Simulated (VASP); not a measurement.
RbCl:

```xyz
2
Lattice="0.0000 3.2520 3.2520 3.2520 0.0000 3.2520 3.2520 3.2520 0.0000" Properties=species:S:1:pos:R:3 pbc="T T T"
Rb    0.0000    0.0000    0.0000
Cl    3.2520    3.2520    3.2520
```

This cell differs from its parent crystal: volume scaled by 0.98.

Base run:

```yaml
Program: VASP 6.6.1
Functional: PBE
Potentials_or_basis: VASP PAW PBE potentials, release 64 (Rb_sv, Cl)
Cutoff: 500 eV
k_mesh: 7 × 7 × 7
Occupations: fermi-dirac, width 0.05 eV
Spin: no spin polarisation
```

Its results: band gap on the k mesh 5.11 eV, direct; pressure 1.6 GPa.

The run is repeated on the same cell with these changes: functional from PBE to PBEsol; dispersion from none to D3(BJ). What comes out?

Band gap on the k mesh 4.95 eV, direct; pressure -0.6 GPa.

Several settings changed at once, so the effect can't be laid on one alone.

Caveats: the PAW data sets were made with another functional, which shifts forces and pressure a little (some runs).

A k mesh can miss the band edges.

Wall-clock times with 2 atoms in the input: PBEsol+D3(BJ) single point, 54 s; PBE single point, 67 s. They ran on one MPI rank of AMD EPYC 7R13. Launch command: `mpirun -np 1 vasp_std > vasp.out`. This isn't a like-for-like benchmark. The hosts were shared, so the times are rough.
